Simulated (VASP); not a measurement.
# Cd4TeO3 (Cmmm) in VASP: notebook

Cd4TeO3 is run at these levels: PBE; tasks: single point.

Program: VASP 6.6.1. These are calculated values, not measurements. Logs are shortened: lines on timing, memory, paths and dates and some standing lists are left out, and cuts for length are marked.

## 1. The cell of the first run

The structure is orthorhombic, space group Cmmm (No. 65). The conventional cell has a = 7.405 Å, b = 10.260 Å, c = 3.639 Å, α = 90.00°, β = 90.00°, γ = 90.00°. Cd (site symmetry m2m) has 5 O at 2.37 to 2.60 Å and 1 Te at 2.76 Å within 3.1 Å. Within 3.2 Å of Cd (site symmetry 2mm) lie 4 O at 2.39 to 2.58 Å and 2 Te at 2.82 Å and 1 Cd at 3.10 Å. Te (site symmetry mmm) has 6 Cd at 2.76 to 2.82 Å and 2 Te at 3.64 Å and 10 O at 3.65 to 3.70 Å within 3.8 Å. Within 3.4 Å of O (site symmetry 2/m) lie 6 Cd at 2.58 to 2.60 Å. O (site symmetry mmm) has 6 Cd at 2.37 to 2.39 Å within 3.1 Å.

The cell was generated, and may not be a known phase.

## 2. Single point, PBE

The input, INCAR:

```
SYSTEM = Cd4TeO3
PREC = Accurate
ENCUT = 600
EDIFF = 1E-6
ISMEAR = 0
SIGMA = 0.15
LREAL = .FALSE.
LASPH = .TRUE.
NELM = 120
ALGO = Normal
ISIF = 2
LWAVE = .FALSE.
LCHARG = .FALSE.
GGA = PE
NBANDS = 46
GGA_COMPAT = .FALSE.
```

The input, KPOINTS:

```
Automatic mesh
0
G
  2 2 3
  0 0 0
```

The input, POSCAR:

```
Cd4TeO3
1.0
    3.7025533511     -5.1300892432      0.0000000000
    3.7025533511      5.1300892432      0.0000000000
    0.0000000000      0.0000000000      3.6392372623
Cd Te O
4 1 3
Direct
    0.2310387995      0.7689612005      0.0000000000
    0.7909125713      0.7909125713      0.5000000000
    0.2090874287      0.2090874287      0.5000000000
    0.7689612005      0.2310387995      0.0000000000
    0.5000000000      0.5000000000      0.0000000000
    0.0000000000      0.5000000000      0.5000000000
    0.5000000000      0.0000000000      0.5000000000
    0.0000000000      0.0000000000      0.0000000000
```

Potentials or basis: VASP PAW PBE potentials, release 64 (Cd, Te, O).

Command:

```bash
$ cat potpaw_PBE.64/Cd/POTCAR potpaw_PBE.64/Te/POTCAR potpaw_PBE.64/O/POTCAR > POTCAR
$ mpirun -np 1 vasp_std > vasp.out
```

OUTCAR:

```text
SYSTEM = Cd4TeO3
   PREC = Accurate
   ENCUT = 600
   EDIFF = 1E-6
   ISMEAR = 0
   LREAL = .FALSE.
   LASPH = .TRUE.
   NELM = 120
   ISIF = 2
   GGA = PE

 ion  position               nearest neighbor table
   1  0.231  0.769  0.000-   8 2.37   7 2.60   6 2.60   6 2.60   7 2.60   5 2.76   2 3.37   3 3.37
                             2 3.37   3 3.37   4 3.72   4 3.72
   2  0.791  0.791  0.500-   8 2.39   8 2.39   6 2.58   7 2.58   5 2.82   5 2.82   3 3.10   1 3.37
                             4 3.37   1 3.37   4 3.37
   3  0.209  0.209  0.500-   8 2.39   8 2.39   6 2.58   7 2.58   5 2.82   5 2.82   2 3.10   1 3.37
                             4 3.37   1 3.37   4 3.37
   4  0.769  0.231  0.000-   8 2.37   7 2.60   6 2.60   6 2.60   7 2.60   5 2.76   2 3.37   3 3.37
                             2 3.37   3 3.37   1 3.72   1 3.72
   5  0.500  0.500  0.000-   1 2.76   4 2.76   3 2.82   2 2.82   2 2.82   3 2.82
   6  0.000  0.500  0.500-   2 2.58   3 2.58   1 2.60   4 2.60   1 2.60   4 2.60
   7  0.500  0.000  0.500-   2 2.58   3 2.58   1 2.60   4 2.60   1 2.60   4 2.60
   8  0.000  0.000  0.000-   1 2.37   4 2.37   3 2.39   2 2.39   2 2.39   3 2.39

  LATTYP: Found a base centered orthorhombic cell.
 ALAT       =     7.4051067022
 B/A-ratio  =     1.3855544422
 C/A-ratio  =     0.4914496723

  Lattice vectors:

 A1 = (   3.7025533511,  -5.1300892432,   0.0000000000)
 A2 = (   3.7025533511,   5.1300892432,   0.0000000000)
 A3 = (   0.0000000000,   0.0000000000,   3.6392372623)

Analysis of symmetry for initial positions (statically):
=====================================================================
 Subroutine PRICEL returns:
 Original cell was already a primitive cell.

 Routine SETGRP: Setting up the symmetry group for a
 base centered orthorhombic supercell.

 Subroutine GETGRP returns: Found  8 space group operations
 (whereof  8 operations were pure point group operations)
 out of a pool of  8 trial point group operations.

The static configuration has the point symmetry D_2h.

Analysis of symmetry for dynamics (positions and initial velocities):
=====================================================================
 Subroutine PRICEL returns:
 Original cell was already a primitive cell.

 Routine SETGRP: Setting up the symmetry group for a
 base centered orthorhombic supercell.

 Subroutine GETGRP returns: Found  8 space group operations
 (whereof  8 operations were pure point group operations)
 out of a pool of  8 trial point group operations.

The dynamic configuration has the point symmetry D_2h.

 Subroutine INISYM returns: Found  8 space group operations
 (whereof  8 operations are pure point group operations),
 and found     1 'primitive' translations

----------------------------------------------------------------------------------------

                                     Primitive cell

  volume of cell :     138.2505

  direct lattice vectors                    reciprocal lattice vectors
     3.702553351 -5.130089243  0.000000000     0.135041943 -0.097464191  0.000000000
     3.702553351  5.130089243  0.000000000     0.135041943  0.097464191  0.000000000
     0.000000000  0.000000000  3.639237262     0.000000000  0.000000000  0.274782854

  length of vectors
     6.326667129  6.326667129  3.639237262     0.166540070  0.166540070  0.274782854

  position of ions in fractional coordinates (direct lattice)
     0.231038799  0.768961201  0.000000000
     0.790912571  0.790912571  0.500000000
     0.209087429  0.209087429  0.500000000
     0.768961201  0.231038799  0.000000000
     0.500000000  0.500000000  0.000000000
     1.000000000  0.500000000  0.500000000
     0.500000000  1.000000000  0.500000000
     0.000000000  0.000000000  0.000000000

  ion indices of the primitive-cell ions
   primitive index   ion index
                 1           1
                 2           2
                 3           3
                 4           4
                 5           5
                 6           6
                 7           7
                 8           8

----------------------------------------------------------------------------------------

 KPOINTS: Automatic mesh

Automatic generation of k-mesh.
 Grid dimensions read from file:
 generate k-points for:    2    2    3

 Generating k-lattice:

  Cartesian coordinates                     Fractional coordinates (reciprocal lattice)
     0.067520972 -0.048732096  0.000000000     0.500000000 -0.000000000  0.000000000
     0.067520972  0.048732096  0.000000000    -0.000000000  0.500000000  0.000000000
     0.000000000  0.000000000  0.091594285     0.000000000  0.000000000  0.333333333

  Length of vectors
     0.083270035  0.083270035  0.091594285

  Shift w.r.t. Gamma in fractional coordinates (k-lattice)
     0.000000000  0.000000000  0.000000000

 Subroutine IBZKPT returns following result:
 ===========================================

 Found      6 irreducible k-points:

 Following reciprocal coordinates:
            Coordinates               Weight
  0.000000  0.000000  0.000000      1.000000
  0.500000  0.000000  0.000000      2.000000
  0.500000  0.500000  0.000000      1.000000
  0.000000  0.000000  0.333333      2.000000
  0.500000  0.000000  0.333333      4.000000
  0.500000  0.500000  0.333333      2.000000
   k-points           NKPTS =      6   k-points in BZ     NKDIM =      6   number of bands    NBANDS=     46
   number of dos      NEDOS =    301   number of ions     NIONS =      8
   total plane-waves  NPLWV =  87480
   dimension x,y,z NGX =    54 NGY =   54 NGZ =   30
   dimension x,y,z NGXF=   108 NGYF=  108 NGZF=   60
   ions per type =               4   1   3
   NGX,Y,Z   is equivalent  to a cutoff of  14.19, 14.19, 13.70 a.u.
   NGXF,Y,Z  is equivalent  to a cutoff of  28.38, 28.38, 27.41 a.u.
 SYSTEM =  Cd4TeO3
   PREC   = accura    normal or accurate (medium, high low for compatibility)
   ISTART =      0    job   : 0-new  1-cont  2-samecut
   ICHARG =      2    charge: 1-file 2-atom 10-const
   ISPIN  =      1    spin polarized calculation?
   LNONCOLLINEAR =      F non collinear calculations
   LSORBIT =      F    spin-orbit coupling
   LASPH  =      T    aspherical Exc in radial PAW
   ENCUT  =  600.0 eV  44.10 Ry    6.64 a.u.  12.64 12.64  7.27*2*pi/ulx,y,z
   NELM   =    120;   NELMIN=  2; NELMDL= -5     # of ELM steps
   EDIFF  = 0.1E-05   stopping-criterion for ELM
   LREAL  =      F    real-space projection
   EDIFFG = 0.1E-04   stopping-criterion for IOM
   NSW    =      0    number of steps for IOM
   IBRION =     -1    ionic relax: 0-MD 1-quasi-New 2-CG
   NFREE  =      0    steps in history (QN), initial steepest desc. (CG)
   ISIF   =      2    stress and relaxation
   ISYM   =      2    0-nonsym 1-usesym 2-fastsym
   POTIM  = 0.5000    time-step for ionic-motion
   TEBEG  =    0.0;   TEEND  =   0.0 temperature during run
   PSTRESS=    0.0 pullay stress
   NELECT =      72.0000    total number of electrons
   NUPDOWN=      -1.0000    fix difference up-down
   EMIN   =  10.00;   EMAX   =-10.00  energy-range for DOS
   EFERMI =   0.00;   METHOD = LEGACY
   ISMEAR =     0;   SIGMA  =   0.15  broadening in eV -4-tet -1-fermi 0-gaus
   EFERMI_NEDOS =   21; number of points for ismear=-14 and -15
   IALGO  =     38    algorithm
   IMIX   =      4    mixing-type and parameters
     AMIX     =   0.40;   BMIX     =  1.00
     AMIX_MAG =   1.60;   BMIX_MAG =  1.00
  volume/ion in A,a.u.               =      17.28       116.62
  Fermi-wavevector in a.u.,A,eV,Ry     =   1.317135  2.489023 23.603976  1.734843
  Thomas-Fermi vector in A             =   2.447197
   LORBIT       =      0    0 simple, 1 ext, 2 COOP (PROOUT), +10 PAW based schemes
   GGA     = PE    functional components
   LHFCALC =     F    Hartree Fock is set to
   AEXX    =    0.0000 exact exchange contribution
   IVDW    =     0    specifies the selected vdW correction
   LEPSILON=     F    determine dielectric tensor
   LRPA    =     F    only Hartree local field effects (RPA)
 non-spin polarized calculation
 Gauss-broadening in eV      SIGMA  =   0.15
  energy-cutoff  :      600.00
  volume of cell :      138.25
 maximum number of plane-waves:      4657
 NGX is ok and might be reduce to    54
   NGX = 25   NGY = 25   NGZ = 15

 number of electron      71.9999989 magnetization

 Free energy of the ion-electron system (eV)
  ---------------------------------------------------
  ext. energy  EPLUGINS =         0.00000000
  ---------------------------------------------------
  free energy    TOTEN  =       -25.40513495 eV

  energy without entropy =      -25.38029917  energy(sigma->0) =      -25.39271706

 E-fermi :   3.7768     XC(G=0): -10.7662

 val. band max:        3.7563199290   @ k =   0.0000   0.0000   0.0000
 cond. band min:       3.9147761870   @ k =   0.0000   0.0000   0.0000
 fundamental gap:      0.1584562580
 Fermi energy:         3.7768474884

 k-point     1 :       0.0000    0.0000    0.0000
  band No.  band energies     occupation
      1     -15.0134      2.00000
      2     -13.1781      2.00000
      3     -12.9679      2.00000
      4      -8.8163      2.00000
      5      -5.7236      2.00000
      6      -5.5780      2.00000
[... 38 lines left out ...]
     45      10.7958      0.00000
     46      11.5081      0.00000

 k-point     2 :       0.5000    0.0000    0.0000
  band No.  band energies     occupation
      1     -15.0055      2.00000
      2     -13.0809      2.00000
      3     -13.0705      2.00000
      4      -8.8948      2.00000
      5      -5.6214      2.00000
      6      -5.4165      2.00000
[... 38 lines left out ...]
     45      11.3182      0.00000
     46      11.9898      0.00000

 k-point     3 :       0.5000    0.5000    0.0000
  band No.  band energies     occupation
      1     -15.0019      2.00000
      2     -13.1316      2.00000
      3     -13.0159      2.00000
      4      -8.8947      2.00000
      5      -5.6814      2.00000
      6      -5.5048      2.00000
[... 38 lines left out ...]
     45       9.9497      0.00000
     46      10.8902      0.00000

 k-point     4 :       0.0000    0.0000    0.3333
  band No.  band energies     occupation
      1     -14.9359      2.00000
      2     -13.0511      2.00000
      3     -12.9585      2.00000
      4      -8.3984      2.00000
      5      -5.5496      2.00000
      6      -5.3831      2.00000
[... 38 lines left out ...]
     45      10.2008      0.00000
     46      10.6618      0.00000

 k-point     5 :       0.5000    0.0000    0.3333
  band No.  band energies     occupation
      1     -14.9338      2.00000
      2     -13.0054      2.00000
      3     -13.0028      2.00000
      4      -8.3883      2.00000
      5      -5.6481      2.00000
      6      -5.2985      2.00000
[... 38 lines left out ...]
     45       9.8540      0.00000
     46      10.1733      0.00000

 k-point     6 :       0.5000    0.5000    0.3333
  band No.  band energies     occupation
      1     -14.9324      2.00000
      2     -13.0037      2.00000
      3     -13.0024      2.00000
      4      -8.4038      2.00000
      5      -5.5825      2.00000
      6      -5.4352      2.00000
[... 38 lines left out ...]
     45      10.0387      0.00000
     46      10.7286      0.00000

------------------------ aborting loop because EDIFF is reached ----------------------------------------

  FORCE on cell =-STRESS in cart. coord.  units (eV):
  Direction    XX          YY          ZZ          XY          YZ          ZX
  --------------------------------------------------------------------------------------
  -------------------------------------------------------------------------------------
  Total        0.1457034     -0.0391025      0.1018709      0.0000000      0.0000000      0.0000000
  in kB        1.6885492     -0.4531571      1.1805765      0.0000000      0.0000000      0.0000000
  external PRESSURE =       0.8053229 kB  Pullay stress =       0.0000000 kB

 VOLUME and BASIS-vectors are now :
 -----------------------------------------------------------------------------
  energy-cutoff  :      600.00
  volume of cell :      138.25
      direct lattice vectors                 reciprocal lattice vectors
     3.702553351 -5.130089243  0.000000000     0.135041943 -0.097464191  0.000000000
     3.702553351  5.130089243  0.000000000     0.135041943  0.097464191  0.000000000
     0.000000000  0.000000000  3.639237262     0.000000000  0.000000000  0.274782854

 POSITION                                       TOTAL-FORCE (eV/Angst)
 -----------------------------------------------------------------------------------
      3.70255      2.75959      0.00000         0.000000     -0.008600      0.000000
      5.85679      0.00000      1.81962        -0.004409      0.000000      0.000000
      1.54831      0.00000      1.81962         0.004409      0.000000     -0.000000
      3.70255     -2.75959      0.00000         0.000000      0.008600     -0.000000
      3.70255      0.00000      0.00000         0.000000      0.000000      0.000000
      1.85128      2.56504      1.81962         0.000000      0.000000      0.000000
      1.85128     -2.56504      1.81962         0.000000      0.000000      0.000000
      0.00000      0.00000      0.00000         0.000000      0.000000      0.000000
 -----------------------------------------------------------------------------------
    total drift:                                0.000000     -0.000000      0.000000

  FREE ENERGIE OF THE ION-ELECTRON SYSTEM (eV)
  ---------------------------------------------------
  free  energy   TOTEN  =       -25.4051349493 eV

  energy  without entropy=      -25.3802991685  energy(sigma->0) =      -25.39271706
```

Run time: 57 s. Hardware: 1 thread of Intel Xeon (Emerald Rapids), shared host; peak memory 0.3 GiB.

Results:

```yaml
Free_energy: -25.4051 eV
Pressure: 0.1 GPa
Largest_force: 0.009 eV/Å
Band_gap_on_the_k_mesh: zero (filled and empty bands touch)
```

Forces in eV/Å, atoms in the order of the input:
```
Cd   0.000 -0.009  0.000
Cd  -0.004  0.000  0.000
Cd   0.004  0.000  0.000
Cd   0.000  0.009  0.000
Te   0.000  0.000  0.000
O    0.000  0.000  0.000
O    0.000  0.000  0.000
O    0.000  0.000  0.000
```

Levels at points of the mesh, in eV from the Fermi level:
```
           k point  band 32  band 33  band 34  band 35  band 36  band 37  band 38  band 39  band 40  band 41
(0.00, 0.00, 0.00)    -2.19    -2.13    -1.37    -1.07    -0.73    -0.02     0.14     1.68     3.77     4.21
(0.50, 0.00, 0.00)    -2.27    -1.84    -1.75    -1.05    -0.12     0.29     0.98     2.03     3.11     5.01
(0.50, 0.50, 0.00)    -2.87    -2.11    -2.11    -1.43    -0.02     0.64     2.18     3.25     4.09     4.17
```

Caveat: the k points lie up to 0.58 Å⁻¹ apart; semilocal functionals underestimate gaps, and a narrow one can read as zero; spin-orbit coupling is left out, which moves the levels of the heavy elements.

## 3. Single point, PBE

This run uses another cell than the first one, of 17.19 Å³/atom.

The input, INCAR:

```
PREC = Accurate
ENCUT = 600
EDIFF = 1E-6
ISMEAR = 0
SIGMA = 0.15
LREAL = F
LASPH = T
NELM = 120
ALGO = Normal
ISIF = 2
LWAVE = F
LCHARG = F
GGA = PE
NBANDS = 46
GGA_COMPAT = F
```

The input, KPOINTS:

```
regular mesh
0
Gamma
  2 2 3
```

The input, POSCAR:

```
Cd4TeO3
1.0
    3.7018316183     -5.1046400698      0.0000000000
    3.7018316183      5.1046400698      0.0000000000
    0.0000000000      0.0000000000      3.6391451220
Cd Te O
4 1 3
Direct
    0.7090881910      0.7090881910      0.0000000000
    0.7308239387      0.2691760613      0.5000000000
    0.2909118090      0.2909118090      0.0000000000
    0.2691760613      0.7308239387      0.5000000000
    0.0000000000      0.0000000000      0.5000000000
    0.5000000000      0.0000000000      0.0000000000
    0.5000000000      0.5000000000      0.5000000000
    0.0000000000      0.5000000000      0.0000000000
```

Potentials or basis: VASP PAW PBE potentials, release 64 (Cd, Te, O).

Command:

```bash
$ cat potpaw_PBE.64/Cd/POTCAR potpaw_PBE.64/Te/POTCAR potpaw_PBE.64/O/POTCAR > POTCAR
$ mpirun -np 1 vasp_std > vasp.out
```

Wall time 80 s (1 thread of Intel Xeon 8481C, shared host); peak memory 0.28 GiB.

Results (log left out):

```yaml
Free_energy: -25.4027 eV
Pressure: 0.6 GPa
Largest_force: 0.031 eV/Å
Band_gap_on_the_k_mesh: 0.02 eV (least direct gap 0.41 eV)
```

Forces in eV/Å, atoms in the order of the input:
```
Cd   0.031  0.000  0.000
Cd   0.000 -0.004  0.000
Cd  -0.031  0.000  0.000
Cd   0.000  0.004  0.000
Te   0.000  0.000  0.000
O    0.000  0.000  0.000
O    0.000  0.000  0.000
O    0.000  0.000  0.000
```

Stress tensor (GPa, compression positive):
```
0.50 0.00 0.00
0.00 0.67 0.00
0.00 0.00 0.53
```

Levels at points of the mesh, in eV from the valence-band top:
```
           k point  band 32  band 33  band 34  band 35  band 36  band 37  band 38  band 39  band 40  band 41
(0.00, 0.00, 0.00)    -2.18    -2.12    -1.35    -1.04    -0.70     0.02     0.17     1.70     3.83     4.25
(0.50, 0.00, 0.00)    -2.26    -1.83    -1.74    -1.02    -0.09     0.32     1.02     2.06     3.18     5.08
(0.50, 0.50, 0.00)    -2.85    -2.10    -2.09    -1.42     0.00     0.69     2.26     3.29     4.14     4.20
```

Caveat: the k points lie up to 0.58 Å⁻¹ apart; the smearing spreads over this small gap; semilocal functionals underestimate gaps, and a narrow one can read as zero; spin-orbit coupling is left out, which moves the levels of the heavy elements. A k mesh can miss the band edges.

The gap in the log of VASP goes by the Fermi energy; the results here count the filled bands.